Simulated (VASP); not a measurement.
**CaI2: single point with PBE+D3(BJ)**

System: CaI2, a slab with vacuum.

```
Ca I
1.0
     4.28260    0.00000    0.00000
    -2.14130    3.70884    0.00000
     0.00000    0.00000   21.81060
Ca I
1 2
Direct
  0.00000 0.00000 0.50000
  0.33333 0.66667 0.58953
  0.33333 0.66667 0.41047
```

| Property | Result |
| --- | --- |
| Program | VASP 6.6.1 |
| Task | single point |
| Functional | PBE |
| Dispersion | D3(BJ) |
| Potentials or basis | VASP PAW PBE potentials, release 64 (Ca_sv, I) |
| Cutoff | 400 eV |
| k mesh | 9 × 9 × 1 |
| Occupations | gaussian, width 0.05 eV |
| Spin | no spin polarisation |

* Largest force: 0.020 eV/Å
* Band gap on the k mesh: 3.20 eV (least direct gap 3.53 eV)
* Dispersion energy per atom: -0.222 eV

Forces in eV/Å, atoms in the order of the input:
```
Ca   0.000  0.000  0.000
I    0.000  0.000  0.020
I    0.000  0.000 -0.020
```

Levels at points of the mesh, in eV from the valence-band top:
```csv
k point,band 10,band 11,band 12,band 13,band 14,band 15
"(0.00, 0.00, 0.00)",-0.30,0.00,0.00,4.16,4.32,4.83
```

It took 110 s on 1 thread of Intel Xeon 8481C, on a shared host, peak memory 0.32 GiB.

Caveat: spin-orbit coupling is left out, which moves the levels of the heavy elements.
